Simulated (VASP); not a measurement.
# BN (P4_2/mnm) in VASP: further runs

The runs below take BN through single point, with PBEsol.

All numbers are computed with VASP 6.6.1; they aren't measurements. Logs are shortened: lines on timing, memory, paths and dates and some standing lists are left out, and cuts for length are marked.

## Step 1: The cell of the first run

The structure is tetragonal, space group P4_2/mnm (No. 136). Conventional cell: a = 4.497 Å, b = 4.497 Å, c = 2.233 Å, α = 90.00°, β = 90.00°, γ = 90.00°. Within 1.9 Å of B (site symmetry m2m) lie 4 N at 1.42 to 1.63 Å. Within 1.9 Å of N (site symmetry m2m) lie 4 B at 1.42 to 1.63 Å.

## Step 2: Single point, PBEsol

The input, INCAR:

```
PREC = Accurate
ENCUT = 520
EDIFF = 1E-6
ISMEAR = 0
SIGMA = 0.05
LREAL = False
LASPH = True
NELM = 80
ALGO = Normal
ISIF = 2
LWAVE = False
LCHARG = True
GGA = PS
LELF = True
LVHAR = True
NBANDS = 26
```

The input, KPOINTS:

```
Automatic mesh
0
Gamma
  6 6 10
```

The input, POSCAR:

```
BN
1.0
    4.4972000000      0.0000000000      0.0000000000
    0.0000000000      4.4972000000      0.0000000000
    0.0000000000      0.0000000000      2.2335000000
B N
4 4
Direct
    0.1741337327      0.8258662673      0.5000000000
    0.3258662673      0.3258662673      0.0000000000
    0.6741337327      0.6741337327      0.0000000000
    0.8258662673      0.1741337327      0.5000000000
    0.8123909516      0.8123909516      0.5000000000
    0.3123909516      0.6876090484      0.0000000000
    0.6876090484      0.3123909516      0.0000000000
    0.1876090484      0.1876090484      0.5000000000
```

Potentials or basis: VASP PAW PBE potentials, release 64 (B, N).

The run is started by

```sh
> cat potpaw_PBE.64/B/POTCAR potpaw_PBE.64/N/POTCAR > POTCAR
> mpirun -np 1 vasp_std > vasp.out
```

OUTCAR:

```text
PREC = Accurate
   ENCUT = 520
   EDIFF = 1E-6
   ISMEAR = 0
   LREAL = False
   LASPH = True
   NELM = 80
   ISIF = 2
   GGA = PS

 ion  position               nearest neighbor table
   1  0.174  0.826  0.500-   6 1.42   6 1.42   8 1.63   5 1.63
   2  0.326  0.326  0.000-   8 1.42   8 1.42   6 1.63   7 1.63
   3  0.674  0.674  0.000-   5 1.42   5 1.42   7 1.63   6 1.63
   4  0.826  0.174  0.500-   7 1.42   7 1.42   8 1.63   5 1.63
   5  0.812  0.812  0.500-   3 1.42   3 1.42   4 1.63   1 1.63
   6  0.312  0.688  0.000-   1 1.42   1 1.42   3 1.63   2 1.63
   7  0.688  0.312  0.000-   4 1.42   4 1.42   2 1.63   3 1.63
   8  0.188  0.188  0.500-   2 1.42   2 1.42   4 1.63   1 1.63

  LATTYP: Found a simple tetragonal cell.
 ALAT       =     4.4972000000
 C/A-ratio  =     0.4966423552

  Lattice vectors:

 A1 = (   4.4972000000,   0.0000000000,   0.0000000000)
 A2 = (   0.0000000000,   4.4972000000,   0.0000000000)
 A3 = (   0.0000000000,   0.0000000000,   2.2335000000)

Analysis of symmetry for initial positions (statically):
=====================================================================
 Subroutine PRICEL returns:
 Original cell was already a primitive cell.

 Routine SETGRP: Setting up the symmetry group for a
 simple tetragonal supercell.

 Subroutine GETGRP returns: Found 16 space group operations
 (whereof  8 operations were pure point group operations)
 out of a pool of 16 trial point group operations.

The static configuration has the point symmetry D_2h.
 The point group associated with its full space group is D_4h.

Analysis of symmetry for dynamics (positions and initial velocities):
=====================================================================
 Subroutine PRICEL returns:
 Original cell was already a primitive cell.

 Routine SETGRP: Setting up the symmetry group for a
 simple tetragonal supercell.

 Subroutine GETGRP returns: Found 16 space group operations
 (whereof  8 operations were pure point group operations)
 out of a pool of 16 trial point group operations.

The dynamic configuration has the point symmetry D_2h.
 The point group associated with its full space group is D_4h.

 Subroutine INISYM returns: Found 16 space group operations
 (whereof  8 operations are pure point group operations),
 and found     1 'primitive' translations

----------------------------------------------------------------------------------------

                                     Primitive cell

  volume of cell :      45.1721

  direct lattice vectors                    reciprocal lattice vectors
     4.497200000  0.000000000  0.000000000     0.222360580  0.000000000  0.000000000
     0.000000000  4.497200000  0.000000000     0.000000000  0.222360580  0.000000000
     0.000000000  0.000000000  2.233500000     0.000000000  0.000000000  0.447727782

  length of vectors
     4.497200000  4.497200000  2.233500000     0.222360580  0.222360580  0.447727782

  position of ions in fractional coordinates (direct lattice)
     0.174133733  0.825866267  0.500000000
     0.325866267  0.325866267  0.000000000
     0.674133733  0.674133733  0.000000000
     0.825866267  0.174133733  0.500000000
     0.812390952  0.812390952  0.500000000
     0.312390952  0.687609048  0.000000000
     0.687609048  0.312390952  0.000000000
     0.187609048  0.187609048  0.500000000

  ion indices of the primitive-cell ions
   primitive index   ion index
                 1           1
                 2           2
                 3           3
                 4           4
                 5           5
                 6           6
                 7           7
                 8           8

----------------------------------------------------------------------------------------

 KPOINTS: Automatic mesh

Automatic generation of k-mesh.
 Grid dimensions read from file:
 generate k-points for:    6    6   10

 Generating k-lattice:

  Cartesian coordinates                     Fractional coordinates (reciprocal lattice)
     0.037060097  0.000000000  0.000000000     0.166666667  0.000000000  0.000000000
     0.000000000  0.037060097  0.000000000     0.000000000  0.166666667  0.000000000
     0.000000000  0.000000000  0.044772778     0.000000000  0.000000000  0.100000000

  Length of vectors
     0.037060097  0.037060097  0.044772778

  Shift w.r.t. Gamma in fractional coordinates (k-lattice)
     0.000000000  0.000000000  0.000000000

 Subroutine IBZKPT returns following result:
 ===========================================

 Found     60 irreducible k-points:

 Following reciprocal coordinates:
            Coordinates               Weight
  0.000000  0.000000  0.000000      1.000000
  0.166667  0.000000  0.000000      4.000000
  0.333333  0.000000  0.000000      4.000000
  0.500000  0.000000  0.000000      2.000000
  0.166667  0.166667  0.000000      4.000000
  0.333333  0.166667  0.000000      8.000000
[... 16 lines left out ...]
  0.333333  0.000000  0.200000      8.000000
  0.500000  0.000000  0.200000      4.000000
 [... further k-points ...]
   k-points           NKPTS =     60   k-points in BZ     NKDIM =     60   number of bands    NBANDS=     26
   number of dos      NEDOS =    301   number of ions     NIONS =      8
   total plane-waves  NPLWV =  23328
   dimension x,y,z NGX =    36 NGY =   36 NGZ =   18
   dimension x,y,z NGXF=    72 NGYF=   72 NGZF=   36
   ions per type =               4   4
   NGX,Y,Z   is equivalent  to a cutoff of  13.31, 13.31, 13.40 a.u.
   NGXF,Y,Z  is equivalent  to a cutoff of  26.62, 26.62, 26.80 a.u.
 SYSTEM =  unknown system
   PREC   = accura    normal or accurate (medium, high low for compatibility)
   ISTART =      0    job   : 0-new  1-cont  2-samecut
   ICHARG =      2    charge: 1-file 2-atom 10-const
   ISPIN  =      1    spin polarized calculation?
   LNONCOLLINEAR =      F non collinear calculations
   LSORBIT =      F    spin-orbit coupling
   LASPH  =      T    aspherical Exc in radial PAW
   ENCUT  =  520.0 eV  38.22 Ry    6.18 a.u.   8.36  8.36  4.15*2*pi/ulx,y,z
   NELM   =     80;   NELMIN=  2; NELMDL= -5     # of ELM steps
   EDIFF  = 0.1E-05   stopping-criterion for ELM
   LREAL  =      F    real-space projection
[... 7 lines left out ...]
   TEBEG  =    0.0;   TEEND  =   0.0 temperature during run
   PSTRESS=    0.0 pullay stress
   NELECT =      32.0000    total number of electrons
   NUPDOWN=      -1.0000    fix difference up-down
   EMIN   =  10.00;   EMAX   =-10.00  energy-range for DOS
   EFERMI =   0.00;   METHOD = LEGACY
   ISMEAR =     0;   SIGMA  =   0.05  broadening in eV -4-tet -1-fermi 0-gaus
   EFERMI_NEDOS =   21; number of points for ismear=-14 and -15
   IALGO  =     38    algorithm
   IMIX   =      4    mixing-type and parameters
     AMIX     =   0.40;   BMIX     =  1.00
     AMIX_MAG =   1.60;   BMIX_MAG =  1.00
  volume/ion in A,a.u.               =       5.65        38.10
  Fermi-wavevector in a.u.,A,eV,Ry     =   1.459379  2.757826 28.977505  2.129787
  Thomas-Fermi vector in A             =   2.575953
   LORBIT       =      0    0 simple, 1 ext, 2 COOP (PROOUT), +10 PAW based schemes
   GGA     = PS    functional components
   LHFCALC =     F    Hartree Fock is set to
   AEXX    =    0.0000 exact exchange contribution
   IVDW    =     0    specifies the selected vdW correction
   LEPSILON=     F    determine dielectric tensor
   LRPA    =     F    only Hartree local field effects (RPA)
 non-spin polarized calculation
 Gauss-broadening in eV      SIGMA  =   0.05
  energy-cutoff  :      520.00
  volume of cell :       45.17
 maximum number of plane-waves:      1245
 NGX is ok and might be reduce to    36

 number of electron      31.9999994 magnetization

 Free energy of the ion-electron system (eV)
  ---------------------------------------------------
  ext. energy  EPLUGINS =         0.00000000
  ---------------------------------------------------
  free energy    TOTEN  =       -69.58500953 eV

  energy without entropy =      -69.58500953  energy(sigma->0) =      -69.58500953

 E-fermi :   8.7512     XC(G=0): -13.1053

 val. band max:        8.5329453101   @ k =   0.0000   0.0000   0.0000
 cond. band min:      12.1947541289   @ k =   0.0000   0.0000   0.3000
 fundamental gap:      3.6618088188
 Fermi energy:         8.7511815628

 k-point     1 :       0.0000    0.0000    0.0000
  band No.  band energies     occupation
      1     -13.2334      2.00000
      2      -9.5922      2.00000
      3      -9.5922      2.00000
      4      -8.7820      2.00000
      5      -3.7338      2.00000
      6      -2.3514      2.00000
[... 18 lines left out ...]
     25      22.2344      0.00000
     26      22.6114      0.00000

 k-point     2 :       0.1667    0.0000    0.0000
  band No.  band energies     occupation
      1     -13.0950      2.00000
      2     -10.2123      2.00000
      3      -9.4957      2.00000
      4      -8.5228      2.00000
      5      -3.7526      2.00000
      6      -1.9548      2.00000
[... 18 lines left out ...]
     25      22.2748      0.00000
     26      22.9198      0.00000

 k-point     3 :       0.3333    0.0000    0.0000
  band No.  band energies     occupation
      1     -12.6858      2.00000
      2     -11.1642      2.00000
      3      -9.2249      2.00000
      4      -8.5287      2.00000
      5      -3.5918      2.00000
      6      -2.1744      2.00000
[... 572 lines left out ...]
 k-point    23 :       0.3333    0.0000    0.2000
  band No.  band energies     occupation
      1     -11.8468      2.00000
      2     -10.3679      2.00000
      3      -8.5252      2.00000
      4      -7.8680      2.00000
      5      -2.9454      2.00000
      6      -1.4791      2.00000
[... 18 lines left out ...]
     25      21.9878      0.00000
     26      22.7547      0.00000

 k-point    24 :       0.5000    0.0000    0.2000
  band No.  band energies     occupation
      1     -11.2040      2.00000
      2     -11.2040      2.00000
      3      -8.1711      2.00000
      4      -8.1711      2.00000
      5      -2.3484      2.00000
      6      -2.3484      2.00000
[... 18 lines left out ...]
     25      22.5436      0.00000
     26      22.5436      0.00000

 [... further k-points ...]

------------------------ aborting loop because EDIFF is reached ----------------------------------------

  FORCE on cell =-STRESS in cart. coord.  units (eV):
  Direction    XX          YY          ZZ          XY          YZ          ZX
  --------------------------------------------------------------------------------------
  -------------------------------------------------------------------------------------
  Total       -1.9052887     -1.9052887     47.3601227      0.0000000      0.0000000      0.0000000
  in kB      -67.5773292    -67.5773292   1679.7824537      0.0000000      0.0000000      0.0000000
  external PRESSURE =     514.8759318 kB  Pullay stress =       0.0000000 kB

 VOLUME and BASIS-vectors are now :
 -----------------------------------------------------------------------------
  energy-cutoff  :      520.00
  volume of cell :       45.17
      direct lattice vectors                 reciprocal lattice vectors
     4.497200000  0.000000000  0.000000000     0.222360580  0.000000000  0.000000000
     0.000000000  4.497200000  0.000000000     0.000000000  0.222360580  0.000000000
     0.000000000  0.000000000  2.233500000     0.000000000  0.000000000  0.447727782

 POSITION                                       TOTAL-FORCE (eV/Angst)
 -----------------------------------------------------------------------------------
      0.78311      3.71409      1.11675        -0.873829      0.873829     -0.000000
      1.46549      1.46549      0.00000         0.873829      0.873829     -0.000000
      3.03171      3.03171      0.00000        -0.873829     -0.873829      0.000000
      3.71409      0.78311      1.11675         0.873829     -0.873829      0.000000
      3.65348      3.65348      1.11675         1.309796      1.309796      0.000000
      1.40488      3.09232      0.00000         1.309796     -1.309796      0.000000
      3.09232      1.40488      0.00000        -1.309796      1.309796      0.000000
      0.84372      0.84372      1.11675        -1.309796     -1.309796     -0.000000
 -----------------------------------------------------------------------------------
    total drift:                                0.000000      0.000000      0.000000

  FREE ENERGIE OF THE ION-ELECTRON SYSTEM (eV)
  ---------------------------------------------------
  free  energy   TOTEN  =       -69.5850095286 eV

  energy  without entropy=      -69.5850095286  energy(sigma->0) =      -69.58500953
```

Run time: 70 s. Hardware: 1 thread of Intel Xeon Platinum 8375C at 2.90GHz (Ice Lake), shared host; peak memory 0.18 GiB.

What came out:

- Free energy: -69.5850 eV
- Pressure: 51.5 GPa
- Largest force: 1.852 eV/Å
- Band gap on the k mesh: 3.66 eV (least direct gap 5.00 eV)

Forces in eV/Å, atoms in the order of the input:
```
B   -0.874  0.874  0.000
B    0.874  0.874  0.000
B   -0.874 -0.874  0.000
B    0.874 -0.874  0.000
N    1.310  1.310  0.000
N    1.310 -1.310  0.000
N   -1.310  1.310  0.000
N   -1.310 -1.310  0.000
```

Levels at points of the mesh, in eV from the valence-band top:
| k point | band 12 | band 13 | band 14 | band 15 | band 16 | band 17 | band 18 | band 19 | band 20 | band 21 |
| --- | --- | --- | --- | --- | --- | --- | --- | --- | --- | --- |
| (0.00, 0.00, 0.00) | -1.48 | -1.28 | -1.28 | -0.64 | 0.00 | 5.85 | 5.85 | 6.72 | 7.31 | 8.01 |
| (0.50, 0.00, 0.00) | -2.60 | -2.38 | -2.38 | -0.79 | -0.79 | 5.85 | 5.85 | 7.97 | 7.97 | 10.99 |
| (0.50, 0.50, 0.00) | -4.82 | -1.99 | -1.99 | -1.57 | -1.57 | 6.17 | 6.17 | 9.70 | 9.70 | 11.26 |
| (0.00, 0.00, 0.50) | -5.43 | -5.16 | -5.16 | -3.89 | -3.89 | 5.54 | 5.54 | 9.28 | 9.28 | 10.40 |
| (0.50, 0.00, 0.50) | -5.37 | -4.03 | -4.03 | -3.46 | -3.46 | 6.13 | 6.13 | 7.80 | 7.80 | 8.21 |
| (0.50, 0.50, 0.50) | -4.87 | -3.46 | -3.46 | -3.38 | -3.38 | 5.61 | 5.61 | 5.94 | 5.94 | 7.32 |

Caveat: the stress differs along the axes, from -7 to 168 GPa; the PAW data sets were made with another functional, which shifts forces and pressure a little. A k mesh can miss the band edges.

## Step 3: Single point, PBEsol

This run uses another cell than the first one, of 5.68 Å³/atom.

The input, INCAR:

```
SYSTEM = BN
PREC = Accurate
ENCUT = 520
EDIFF = 1E-6
ISMEAR = 0
SIGMA = 0.05
LREAL = .False.
LASPH = .True.
NELM = 60
ALGO = Normal
ISIF = 2
LWAVE = .False.
LCHARG = .False.
GGA = PS
NBANDS = 26
```

The input, KPOINTS:

```
Automatic mesh
0
Gamma
  6 6 10
  0 0 0
```

POSCAR: that of step 2 with these lines changed.

```diff
@@ -2,5 +2,5 @@
 1.0
-    4.4972000000      0.0000000000      0.0000000000
-    0.0000000000      4.4972000000      0.0000000000
-    0.0000000000      0.0000000000      2.2335000000
+    4.3652000000      0.0000000000      0.0000000000
+    0.0000000000      4.3652000000      0.0000000000
+    0.0000000000      0.0000000000      2.3858000000
 B N
```

Potentials or basis: VASP PAW PBE potentials, release 64 (B, N).

The run is started by

```sh
> cat potpaw_PBE.64/B/POTCAR potpaw_PBE.64/N/POTCAR > POTCAR
> mpirun -np 1 vasp_std > vasp.out
```

Wall time 60 s (1 thread of Intel Xeon Platinum 8375C at 2.90GHz (Ice Lake), shared host); peak memory 0.17 GiB.

The run converged. Its results:

| Quantity | Value |
| --- | --- |
| Free energy | -71.7761 eV |
| Pressure | 36.6 GPa |
| Largest force | 0.622 eV/Å |
| Band gap on the k mesh | 4.53 eV (least direct gap 5.89 eV) |

Forces on the atoms (eV/Å):
```
B   -0.347  0.347  0.000
B    0.347  0.347  0.000
B   -0.347 -0.347  0.000
B    0.347 -0.347  0.000
N    0.440  0.440  0.000
N    0.440 -0.440  0.000
N   -0.440  0.440  0.000
N   -0.440 -0.440  0.000
```

Stress tensor (GPa, compression positive):
```
15.99  0.00  0.00
 0.00 15.99  0.00
 0.00  0.00 77.76
```

Levels at points of the mesh, in eV from the valence-band top:
```csv
k point,band 14,band 15,band 16,band 17,band 18,band 19
"(0.00, 0.00, 0.00)",-0.09,-0.07,0.00,8.14,8.14,8.59
"(0.50, 0.00, 0.00)",-1.36,-1.05,-1.05,8.10,8.10,9.05
"(0.50, 0.50, 0.00)",-2.63,-2.05,-2.05,7.59,7.59,9.71
"(0.00, 0.00, 0.50)",-4.61,-3.48,-3.48,6.41,6.41,10.48
"(0.50, 0.00, 0.50)",-3.71,-2.54,-2.54,7.01,7.01,8.87
"(0.50, 0.50, 0.50)",-3.03,-2.73,-2.73,6.39,6.39,7.17
```

Caveat: the stress differs along the axes, from 16 to 78 GPa; the PAW data sets were made with another functional, which shifts forces and pressure a little. A k mesh can miss the band edges.
